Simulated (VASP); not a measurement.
# ZrGa14As16 (a cell with a defect) in VASP: single point with PBE

Aim: the single point of ZrGa14As16 (a cell with a defect) with PBE.

Program: VASP 6.6.1. These are calculated values, not measurements. Logs are shortened: lines on timing, memory, paths and dates and some standing lists are left out, and cuts for length are marked.

### Step 1. The cell of the first run

The cell holds a defect, 31 atoms: a = 9.812 Å, b = 9.812 Å, c = 9.812 Å, α = 109.47°, β = 109.47°, γ = 109.47°.

### Step 2. Single point, PBE

Input file INCAR:

```
  PREC = Accurate
  ENCUT = 400
  EDIFF = 1E-6
  ISMEAR = -1
  SIGMA = 0.01
  LREAL = Auto
  LASPH = T
  NELM = 120
  ALGO = Normal
  ISIF = 2
  LWAVE = F
  LCHARG = F
  GGA = PE
  NBANDS = 158
  NELECT = 276.0
  GGA_COMPAT = F
```

Input file KPOINTS:

```
Automatic mesh
0
Gamma
  1 1 1
```

Input file POSCAR:

```
ZrGa14As16
1.0
   -5.6649742000      5.6649742000     -5.6649742000
    5.6649742000      5.6649742000      5.6649742000
    5.6649742000     -5.6649742000     -5.6649742000
Zr Ga As
1 14 16
Direct
    0.1694956528      0.1713258465      0.3809464834
    0.0017120113      0.2358197854      0.7488734018
    0.0130146224      0.4985772927      0.5053098035
   -0.0157847144      0.7241578435      0.2347024811
    0.2384492766     -0.0022973626      0.7487544250
    0.2699172046      0.5222485391      0.2493694499
    0.2215191024      0.7489860236     -0.0149124245
    0.4973300673      0.0080892690      0.5046992977
    0.5233010593      0.2652904403      0.2483092509
    0.4854917080      0.4870973640     -0.0369740431
    0.5237514586      0.7517216054      0.7643948317
    0.7174737883     -0.0167039596      0.2370016089
    0.7539095235      0.2331828802     -0.0082049800
    0.7428146804      0.5083728360      0.7529628290
    0.7647654424      0.7632903253      0.5079240255
    0.0020875647     -0.0011191578      0.7830646431
   -0.0214730016      0.2338602884      0.4888715115
    0.0041846616      0.4856180987      0.2476143669
   -0.0138708487      0.7703958299      0.0060324194
    0.2359973678     -0.0158924819      0.4902399202
    0.2670853294      0.2647966164      0.2049401214
    0.2467483435      0.5066368175     -0.0159717409
    0.2636779882      0.7543410348      0.7523129585
    0.4747905118     -0.0040209362      0.2436190265
    0.5056576427      0.2474327244     -0.0164863063
    0.4457763462      0.4477496120      0.6824640967
    0.5155631600      0.7661601530      0.5120163654
    0.7818205951      0.0042591544      0.0236796312
    0.7542193220      0.2560239374      0.7489186800
    0.7676218543      0.5121281047      0.5088571277
    0.7308329842      0.7317622029      0.2328827905
```

Potentials or basis: VASP PAW PBE potentials, release 64 (Zr_sv, Ga_d, As).

Launch:

```bash
> cat potpaw_PBE.64/Zr_sv/POTCAR potpaw_PBE.64/Ga_d/POTCAR potpaw_PBE.64/As/POTCAR > POTCAR
> mpirun -np 1 vasp_gam > vasp.out
```

OUTCAR:

```text
PREC = Accurate
   ENCUT = 400
   EDIFF = 1E-6
   ISMEAR = -1
   LREAL = Auto
   LASPH = T
   NELM = 120
   ISIF = 2
   GGA = PE
   NELECT = 276.0

 ion  position               nearest neighbor table
   1  0.169  0.171  0.381-  21 2.51  20 2.57  17 2.58  26 2.80
   2  0.002  0.236  0.749-  16 2.46  22 2.47  17 2.48  29 2.50
   3  0.013  0.499  0.505-  17 2.45  18 2.46  23 2.47  30 2.47
   4  0.984  0.724  0.235-  19 2.44  18 2.45  31 2.51  20 2.51
   5  0.238  0.998  0.749-  16 2.46  25 2.47  20 2.49  23 2.49
   6  0.270  0.522  0.249-  21 2.40  27 2.47  22 2.48  18 2.50
   7  0.222  0.749  0.985-  19 2.46  23 2.47  22 2.47  24 2.48
   8  0.497  0.008  0.505-  20 2.45  29 2.45  24 2.46  27 2.46
   9  0.523  0.265  0.248-  21 2.40  30 2.46  25 2.49  24 2.51
  10  0.485  0.487  0.963-  22 2.48  25 2.49  31 2.50  26 2.52
  11  0.524  0.752  0.764-  27 2.50  28 2.52  23 2.52  26 2.57
  12  0.717  0.983  0.237-  28 2.43  24 2.45  17 2.50  31 2.50
  13  0.754  0.233  0.992-  28 2.46  25 2.46  29 2.47  18 2.48
  14  0.743  0.508  0.753-  19 2.49  30 2.50  29 2.50  26 2.56
  15  0.765  0.763  0.508-  27 2.47  16 2.47  30 2.48  31 2.50
  16  0.002  0.999  0.783-   5 2.46   2 2.46  15 2.47
  17  0.979  0.234  0.489-   3 2.45   2 2.48  12 2.50   1 2.58
  18  0.004  0.486  0.248-   4 2.45   3 2.46  13 2.48   6 2.50
  19  0.986  0.770  0.006-   4 2.44   7 2.46  14 2.49
  20  0.236  0.984  0.490-   8 2.45   5 2.49   4 2.51   1 2.57
  21  0.267  0.265  0.205-   9 2.40   6 2.40   1 2.51
  22  0.247  0.507  0.984-   7 2.47   2 2.47  10 2.48   6 2.48
  23  0.264  0.754  0.752-   3 2.47   7 2.47   5 2.49  11 2.52
  24  0.475  0.996  0.244-  12 2.45   8 2.46   7 2.48   9 2.51
  25  0.506  0.247  0.984-  13 2.46   5 2.47   9 2.49  10 2.49
  26  0.446  0.448  0.682-  10 2.52  14 2.56  11 2.57   1 2.80
  27  0.516  0.766  0.512-   8 2.46   6 2.47  15 2.47  11 2.50
  28  0.782  0.004  0.024-  12 2.43  13 2.46  11 2.52
  29  0.754  0.256  0.749-   8 2.45  13 2.47   2 2.50  14 2.50
  30  0.768  0.512  0.509-   9 2.46   3 2.47  15 2.48  14 2.50
  31  0.731  0.732  0.233-  10 2.50  12 2.50  15 2.50   4 2.51

  LATTYP: Found a body centered cubic cell.
 ALAT       =    11.3299484000

  Lattice vectors:

 A1 = (  -5.6649742000,   5.6649742000,  -5.6649742000)
 A2 = (   5.6649742000,   5.6649742000,   5.6649742000)
 A3 = (   5.6649742000,  -5.6649742000,  -5.6649742000)

Analysis of symmetry for initial positions (statically):
=====================================================================
 Subroutine PRICEL returns:
 Original cell was already a primitive cell.

 Routine SETGRP: Setting up the symmetry group for a
 body centered cubic supercell.

 Subroutine GETGRP returns: Found  1 space group operations
 (whereof  1 operations were pure point group operations)
 out of a pool of 48 trial point group operations.

The static configuration has the point symmetry C_1 .

Analysis of symmetry for dynamics (positions and initial velocities):
=====================================================================
 Subroutine PRICEL returns:
 Original cell was already a primitive cell.

 Routine SETGRP: Setting up the symmetry group for a
 body centered cubic supercell.

 Subroutine GETGRP returns: Found  1 space group operations
 (whereof  1 operations were pure point group operations)
 out of a pool of 48 trial point group operations.

The dynamic configuration has the point symmetry C_1 .

 Subroutine INISYM returns: Found  1 space group operations
 (whereof  1 operations are pure point group operations),
 and found     1 'primitive' translations

----------------------------------------------------------------------------------------

                                     Primitive cell

  volume of cell :     727.1999

  direct lattice vectors                    reciprocal lattice vectors
    -5.664974200  5.664974200 -5.664974200     0.000000000  0.088261655 -0.088261655
     5.664974200  5.664974200  5.664974200     0.088261655  0.088261655  0.000000000
     5.664974200 -5.664974200 -5.664974200     0.088261655  0.000000000 -0.088261655

  length of vectors
     9.812023138  9.812023138  9.812023138     0.124820830  0.124820830  0.124820830

  position of ions in fractional coordinates (direct lattice)
     0.169495653  0.171325846  0.380946483
     0.001712011  0.235819785  0.748873402
     0.013014622  0.498577293  0.505309803
     0.984215286  0.724157844  0.234702481
     0.238449277  0.997702637  0.748754425
     0.269917205  0.522248539  0.249369450
[... 23 lines left out ...]
     0.767621854  0.512128105  0.508857128
     0.730832984  0.731762203  0.232882790

  ion indices of the primitive-cell ions
   primitive index   ion index
                 1           1
                 2           2
                 3           3
                 4           4
                 5           5
                 6           6
[... 23 lines left out ...]
                30          30
                31          31

----------------------------------------------------------------------------------------

 KPOINTS: Automatic mesh

Automatic generation of k-mesh.
 Grid dimensions read from file:
 generate k-points for:    1    1    1

 Generating k-lattice:

  Cartesian coordinates                     Fractional coordinates (reciprocal lattice)
     0.000000000  0.088261655 -0.088261655     1.000000000  0.000000000  0.000000000
     0.088261655  0.088261655  0.000000000     0.000000000  1.000000000  0.000000000
     0.088261655  0.000000000 -0.088261655     0.000000000  0.000000000  1.000000000

  Length of vectors
     0.124820830  0.124820830  0.124820830

  Shift w.r.t. Gamma in fractional coordinates (k-lattice)
     0.000000000  0.000000000  0.000000000

 Subroutine IBZKPT returns following result:
 ===========================================

 Found      1 irreducible k-points:

 Following reciprocal coordinates:
            Coordinates               Weight
  0.000000  0.000000  0.000000      1.000000
   k-points           NKPTS =      1   k-points in BZ     NKDIM =      1   number of bands    NBANDS=    158
   number of dos      NEDOS =    301   number of ions     NIONS =     31
   total plane-waves  NPLWV = 262144
   dimension x,y,z NGX =    64 NGY =   64 NGZ =   64
   dimension x,y,z NGXF=   128 NGYF=  128 NGZF=  128
   ions per type =               1  14  16
   NGX,Y,Z   is equivalent  to a cutoff of  10.84, 10.84, 10.84 a.u.
   NGXF,Y,Z  is equivalent  to a cutoff of  21.69, 21.69, 21.69 a.u.
 SYSTEM =  unknown system
   PREC   = accura    normal or accurate (medium, high low for compatibility)
   ISTART =      0    job   : 0-new  1-cont  2-samecut
   ICHARG =      2    charge: 1-file 2-atom 10-const
   ISPIN  =      1    spin polarized calculation?
   LNONCOLLINEAR =      F non collinear calculations
   LSORBIT =      F    spin-orbit coupling
   LASPH  =      T    aspherical Exc in radial PAW
   ENCUT  =  400.0 eV  29.40 Ry    5.42 a.u.  16.00 16.00 16.00*2*pi/ulx,y,z
   NELM   =    120;   NELMIN=  2; NELMDL= -5     # of ELM steps
   EDIFF  = 0.1E-05   stopping-criterion for ELM
   LREAL  =      T    real-space projection
   EDIFFG = 0.1E-04   stopping-criterion for IOM
   NSW    =      0    number of steps for IOM
   IBRION =     -1    ionic relax: 0-MD 1-quasi-New 2-CG
   NFREE  =      0    steps in history (QN), initial steepest desc. (CG)
   ISIF   =      2    stress and relaxation
   ISYM   =      2    0-nonsym 1-usesym 2-fastsym
   POTIM  = 0.5000    time-step for ionic-motion
   TEBEG  =    0.0;   TEEND  =   0.0 temperature during run
   PSTRESS=    0.0 pullay stress
   NELECT =     276.0000    total number of electrons
   NUPDOWN=      -1.0000    fix difference up-down
   EMIN   =  10.00;   EMAX   =-10.00  energy-range for DOS
   EFERMI =   0.00;   METHOD = LEGACY
   ISMEAR =    -1;   SIGMA  =   0.01  broadening in eV -4-tet -1-fermi 0-gaus
   EFERMI_NEDOS =   21; number of points for ismear=-14 and -15
   IALGO  =     38    algorithm
   IMIX   =      4    mixing-type and parameters
     AMIX     =   0.40;   BMIX     =  1.00
     AMIX_MAG =   1.60;   BMIX_MAG =  1.00
  volume/ion in A,a.u.               =      23.46       158.30
  Fermi-wavevector in a.u.,A,eV,Ry     =   1.185295  2.239883 19.115167  1.404925
  Thomas-Fermi vector in A             =   2.321492
   LORBIT       =      0    0 simple, 1 ext, 2 COOP (PROOUT), +10 PAW based schemes
   GGA     = PE    functional components
   LHFCALC =     F    Hartree Fock is set to
   AEXX    =    0.0000 exact exchange contribution
   IVDW    =     0    specifies the selected vdW correction
   LEPSILON=     F    determine dielectric tensor
   LRPA    =     F    only Hartree local field effects (RPA)
 non-spin polarized calculation
  energy-cutoff  :      400.00
  volume of cell :      727.20
 maximum number of plane-waves:      6558
 NGX is ok and might be reduce to    64
   NGX = 31   NGY = 31   NGZ = 31

 number of electron     276.0000013 magnetization

 Free energy of the ion-electron system (eV)
  ---------------------------------------------------
  ext. energy  EPLUGINS =         0.00000000
  ---------------------------------------------------
  free energy    TOTEN  =      -120.66446283 eV

  energy without entropy =     -120.66446283  energy(sigma->0) =     -120.66446283

 E-fermi :   4.2573     XC(G=0):  -9.5420

 val. band max:        4.0177614968   @ k =   0.0000   0.0000   0.0000
 cond. band min:       4.5035540837   @ k =   0.0000   0.0000   0.0000
 fundamental gap:      0.4857925868
 Fermi energy:         4.2572685658

 k-point     1 :       0.0000    0.0000    0.0000
  band No.  band energies     occupation
      1     -45.0484      2.00000
      2     -23.2547      2.00000
      3     -23.1444      2.00000
      4     -23.0474      2.00000
      5     -11.1877      2.00000
      6     -11.1857      2.00000
[... 142 lines left out ...]
    149       6.2424      0.00000
    150       6.3307      0.00000
 [bands above 150 left out]

------------------------ aborting loop because EDIFF is reached ----------------------------------------

  FORCE on cell =-STRESS in cart. coord.  units (eV):
  Direction    XX          YY          ZZ          XY          YZ          ZX
  --------------------------------------------------------------------------------------
  -------------------------------------------------------------------------------------
  Total       23.9984408     28.4791968     22.1284183     -3.6224917      3.9437960      5.8601770
  in kB       52.8737129     62.7457794     48.7536522     -7.9811262      8.6890287     12.9112269
  external PRESSURE =      54.7910482 kB  Pullay stress =       0.0000000 kB

 VOLUME and BASIS-vectors are now :
 -----------------------------------------------------------------------------
  energy-cutoff  :      400.00
  volume of cell :      727.20
      direct lattice vectors                 reciprocal lattice vectors
    -5.664974200  5.664974200 -5.664974200     0.000000000  0.088261655 -0.088261655
     5.664974200  5.664974200  5.664974200     0.088261655  0.088261655  0.000000000
     5.664974200 -5.664974200 -5.664974200     0.088261655  0.000000000 -0.088261655

 POSITION                                       TOTAL-FORCE (eV/Angst)
 -----------------------------------------------------------------------------------
      2.16842     -0.22731     -2.14768         0.360913      0.256316     -0.367774
      5.56856     -2.89674     -2.91613         0.038051     -0.019750      0.015137
      5.61327      0.03559     -0.11187         0.026201      0.019731      0.026097
     -0.14364      8.34831     -2.80280        -0.038679      0.013010      0.073735
      8.54283      2.76109      0.05948        -0.014889     -0.003142     -0.008696
      2.84212      3.07493      0.01678         0.005171     -0.025792      0.035828
[... 23 lines left out ...]
      1.43530      4.36709     -4.33003        -0.010466     -0.017982      0.020786
      1.32454      6.96629     -1.31401        -0.007801     -0.009855      0.020070
 -----------------------------------------------------------------------------------
    total drift:                                0.018192      0.010331     -0.003660

  FREE ENERGIE OF THE ION-ELECTRON SYSTEM (eV)
  ---------------------------------------------------
  free  energy   TOTEN  =      -120.6644628290 eV

  energy  without entropy=     -120.6644628290  energy(sigma->0) =     -120.66446283
```

It took 4.4 min on 1 thread of Intel Xeon 8481C, shared host; peak memory 0.55 GiB.

What came out:

```yaml
Free_energy: -120.6645 eV
Largest_force: 0.576 eV/Å
```

Forces on the atoms (eV/Å):
```
Zr   0.361  0.256 -0.368
Ga   0.038 -0.020  0.015
Ga   0.026  0.020  0.026
Ga  -0.039  0.013  0.074
Ga  -0.015 -0.003 -0.009
Ga   0.005 -0.026  0.036
Ga  -0.010 -0.030  0.020
Ga  -0.041  0.016 -0.033
Ga  -0.023 -0.023  0.025
Ga  -0.005 -0.041 -0.010
Ga  -0.007 -0.002  0.011
Ga  -0.052  0.026  0.036
Ga  -0.046 -0.039 -0.023
Ga   0.013  0.024  0.004
Ga  -0.024 -0.032  0.005
As  -0.003 -0.021 -0.005
As   0.073 -0.035  0.049
As  -0.009 -0.017  0.048
As   0.045  0.076  0.046
As  -0.091 -0.051 -0.060
As  -0.041 -0.017  0.082
As   0.005 -0.015  0.009
As   0.013 -0.003  0.006
As  -0.026 -0.013  0.019
As  -0.020 -0.015 -0.013
As  -0.014 -0.045  0.020
As  -0.028 -0.011 -0.003
As  -0.078  0.047 -0.057
As   0.011  0.008  0.009
As  -0.010 -0.018  0.021
As  -0.008 -0.010  0.020
```

Caveat: the k points lie up to 0.78 Å⁻¹ apart; the cell carries a net charge on a neutralising background, which shifts energy and pressure; the cell is charged against a uniform background, so pressure and absolute levels hang on convention.
